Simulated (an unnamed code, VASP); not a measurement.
**One calculation of InSe2, two programs**

Contents of INCAR:

```
PREC = Accurate ; ENCUT = 500
EDIFF = 1E-6 ; ISMEAR = 0
SIGMA = 0.15 ; LREAL = F
LASPH = T ; NELM = 120
ALGO = Normal ; ISIF = 2
LWAVE = F ; LCHARG = F
GGA = PS ; NBANDS = 34
GGA_COMPAT = F
```

The input KPOINTS:

```
regular mesh
0
Gamma
  10 10 4
```

The input POSCAR:

```
InSe2
1.0
    3.8326248902      0.0000000000      0.0000000000
    0.0000000000      3.8326248902      0.0000000000
    0.0000000000      0.0000000000      9.3391386540
In Se
2 4
Direct
    0.0276266292      0.5000000000      0.7051305665
    0.5276266292      0.0000000000      0.2948694335
    0.0224531907      0.5000000000      0.3669976376
    0.5224531907      0.0000000000      0.6330023624
   -0.0626202686      0.0000000000      0.0077094904
    0.4373797314      0.5000000000     -0.0077094904
```

Input for the unnamed code:

```yaml
crystal:
  lattice:
    - [3.8326248902, 0.0, 0.0]
    - [0.0, 3.8326248902, 0.0]
    - [0.0, 0.0, 9.339138654]
  atoms:
    - { symbol: In, position: [0.0276266292, 0.5, 0.7051305665] }
    - { symbol: In, position: [0.5276266292, 0.0, 0.2948694335] }
    - { symbol: Se, position: [0.0224531907, 0.5, 0.3669976376] }
    - { symbol: Se, position: [0.5224531907, 0.0, 0.6330023624] }
    - { symbol: Se, position: [-0.0626202686, 0.0, 0.0077094904] }
    - { symbol: Se, position: [0.4373797314, 0.5, -0.0077094904] }
basis:
  ecutwfc: 420
kpoints:
  mp_grid: { grid: [10, 10, 4] }
hamiltonian:
  xc: pbesol
  pseudopotentials: { kind: paw, paw: { folder: soft_1 } }
scf:
  occupations: { method: gaussian, width: 0.15 }
output:
  forces: true
  stress: true
  eigenvalues: true
```

Change from the starting cell: mode 1 frozen in at +0.072 Å and mode 2 at -0.240 Å (largest displacements).

Alike in both runs: task single point; functional PBEsol; k mesh 10 × 10 × 4; occupations gaussian, width 0.15 eV; no spin polarisation.

|  | VASP | unnamed code |
| --- | --- | --- |
| version | VASP 6.6.1 | unnamed code |
| potentials or method | VASP PAW PBE potentials, release 64 (In_d, Se) | scalar-relativistic, plane waves, PAW |
| plane-wave cutoff (eV) | 500 | 420 |
| valence electrons in the cell | 50 | 90 |

```tsv
	VASP	unnamed code	unnamed code less VASP
gap on the k mesh at the Fermi level (eV)	none	none	-
pressure (GPa)	0.2	0.1	-0.10
traceless stress, the component that is largest in VASP (GPa)	-0.80	-0.82	-0.025
rms of the force components (eV/Å)	0.050	0.050	+0.0003
```

VASP's potentials were made for PBE, not for PBEsol, and the unnamed code warns of the same on its side. Atom by atom the forces differ by 0.001 eV/Å (rms over components). A gap of «none» marks a metal or a gap that the smearing closes. VASP's potentials hold 50 valence electrons a cell and the unnamed code's 90, so a difference there can come from the potentials and not from the codes.

How long it took:

- unnamed code: 24 s of wall time on 4 threads of an Arm Neoverse V2, started by `dft run input.yaml --threads 4 --pin off --max-ram 8192MiB --backend cpu --events-out ev --progress --plain --runs-dir out`.

Each run was timed once on a shared host, so it is rough. A run may also have computed things that aren't shown. The unnamed code was a development build.
